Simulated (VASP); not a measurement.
A run of VASP 6.6.1 is set up as follows.

The input INCAR:

```
SYSTEM = Si4C5
PREC = Accurate ; ENCUT = 520
EDIFF = 1E-6 ; ISMEAR = 0
SIGMA = 0.05 ; LREAL = .FALSE.
LASPH = .TRUE. ; NELM = 150
ALGO = Normal ; ISIF = 2
LWAVE = .FALSE. ; LCHARG = .FALSE.
ISPIN = 2 ; MAGMOM = 0 0 0 0 2 0 0 0 0
LORBIT = 11 ; LDIPOL = .TRUE.
IDIPOL = 3 ; DIPOL = 0.5 0.5 0.369
NBANDS = 32
```

Contents of KPOINTS:

```
regular mesh
0
G
  9 9 1
  0 0 0
```

Contents of POSCAR:

```
Si4C5
1.0
    3.0563072983      0.0000000000      0.0000000000
   -1.5281536492      2.6468397621      0.0000000000
    0.0000000000      0.0000000000     23.6378374631
C Si
5 4
Direct
    0.3333333333      0.6666666666      0.1692202176
    0.6666666667      0.3333333333      0.2753282571
    0.3333333333      0.6666666666      0.3826369403
    0.6666666667      0.3333333333      0.4898183375
    0.6666666667      0.8333333333      0.5850665799
    0.6666666667      0.3333333333      0.1955786881
    0.3333333333      0.6666666666      0.3016867276
    0.6666666667      0.3333333333      0.4074705945
    0.3333333333      0.6666666666      0.5134918743
```

Potentials or basis: VASP PAW LDA potentials, release 64 (C, Si).

Launch:

```sh
$ cat potpaw_LDA.64/C/POTCAR potpaw_LDA.64/Si/POTCAR > POTCAR
$ mpirun -np 1 vasp_std > vasp.out
```

**Question.** Predict the net moment.

**Answer.** 0.69 μB per cell.

**Question.** What does it give for the largest force?

**Answer.** 2.731 eV/Å.

**Question.** Predict the site moments.

**Answer.** C +0.01, +0.04, +0.29 (each value once); Si +0.00, +0.01 (each value once) μB.

Forces on the atoms (eV/Å):
```
C    0.002  0.001  2.337
C   -0.008 -0.005  0.898
C    0.000  0.000 -0.370
C    0.066  0.038 -1.567
C   -0.292 -0.169  0.028
Si  -0.002 -0.001 -2.731
Si   0.001  0.001 -0.402
Si   0.036  0.021  0.627
Si   0.196  0.113  1.181
```

Caveat: a moment this small can come from the mesh or the smearing.

The LDA single point behind this (9 atoms in its input) took 15 min on one MPI rank of Intel Xeon Platinum 8488C (Sapphire Rapids). The host was shared with other jobs.
